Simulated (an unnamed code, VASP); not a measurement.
# Sc in VASP and in the unnamed code

```
Sc
1.0
    -2.95733    2.95712    1.61966
     2.95712   -2.95733    1.61966
     2.95715    2.95715   -1.62005
Sc
2
Direct
  0.00000 0.00000 0.00000
  0.75000 0.25000 0.50000
```

Alike in both runs: task single point; functional BLYP; k mesh 13 × 13 × 9; occupations fermi-dirac, width 0.1 eV; no spin polarisation.

```csv
,VASP,unnamed code
version,VASP 6.6.1,unnamed code
potentials or method,"VASP PAW PBE potentials, release 64 (Sc_sv)","plane waves (420 eV) with PAW, scalar-relativistic"
plane-wave cutoff (eV),520,420
valence electrons in the cell,22,22
```

```tsv
	VASP	unnamed code	unnamed code less VASP
pressure (GPa)	-3.9	-3.9	0.00
traceless stress, the component that is largest in VASP (GPa)	-0.58	-0.59	-0.013
```

VASP's potentials were made for PBE, not for BLYP.

How long it took:

- unnamed code: 7.5 s of wall time on 2 threads of an Arm Neoverse V2.

Each run was timed once on a shared host, so it is rough. A time includes anything else that the run computed. The unnamed code was a development build.
